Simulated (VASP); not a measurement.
Here is a VASP 6.6.1 calculation.

File INCAR:

```
SYSTEM = In2SbAs
PREC     = Accurate       ! precision mode
ENCUT    = 520            ! plane-wave cutoff, eV
EDIFF    = 1E-6           ! SCF threshold, eV
ISMEAR   = -1             ! smearing method
SIGMA    = 0.02           ! smearing width, eV
LREAL    = .FALSE.        ! projectors in reciprocal space
LASPH    = .TRUE.         ! aspherical terms in the spheres
NELM     = 60             ! most SCF steps
ALGO     = Normal         ! electronic algorithm
ISIF     = 2              ! what is computed and relaxed
LWAVE    = .FALSE.        ! write WAVECAR
LCHARG   = .FALSE.        ! write CHGCAR
GGA      = PE             ! functional
NBANDS   = 46             ! bands
```

KPOINTS

```
Automatic mesh
0
G
  6 6 6
  0 0 0
```

File POSCAR:

```
In2SbAs
1.0
   -3.1759129598      3.1759129598      6.3275367333
    3.1759129598     -3.1759129598      6.3275367333
    3.1759129598      3.1759129598     -6.3275367333
As In Sb
2 4 2
Direct
    0.0000000000      0.0000000000      0.0000000000
    0.2500000000      0.7500000000      0.5000000000
    0.6250000000      0.6472307510      0.5222307510
    0.8972307510      0.3750000000      0.0222307510
    0.1250000000      0.1027692490      0.4777692490
    0.3527692490      0.8750000000     -0.0222307510
    0.5000000000      0.5000000000      0.0000000000
    0.7500000000      0.2500000000      0.5000000000
```

Potentials or basis: VASP PAW PBE potentials, release 64 (As, In_d, Sb).

Run with:

```sh
$ cat potpaw_PBE.64/As/POTCAR potpaw_PBE.64/In_d/POTCAR potpaw_PBE.64/Sb/POTCAR > POTCAR
$ mpirun -np 1 vasp_std > vasp.out
```

Problem. What does it give for the pressure?

Solution. 1.4 GPa.

Problem. Predict the band gap on the k mesh.

Solution. 0.04 eV.

Problem. What does it give for the largest force?

Solution. 0.003 eV/Å.

Forces on the atoms (eV/Å):
```
As   0.000  0.000  0.000
As   0.000  0.000  0.000
In   0.003  0.000  0.000
In   0.000  0.003  0.000
In  -0.003  0.000  0.000
In   0.000 -0.003  0.000
Sb   0.000  0.000  0.000
Sb   0.000  0.000  0.000
```

Caveat: semilocal functionals underestimate gaps, and a narrow one can read as zero; spin-orbit coupling is left out, which moves the levels of the heavy elements.

Cost: the PBE single point behind this (8 atoms in its input) needed 19 min of wall time on one MPI rank of virtual AMD Turin. The host was shared, so the time is rough.
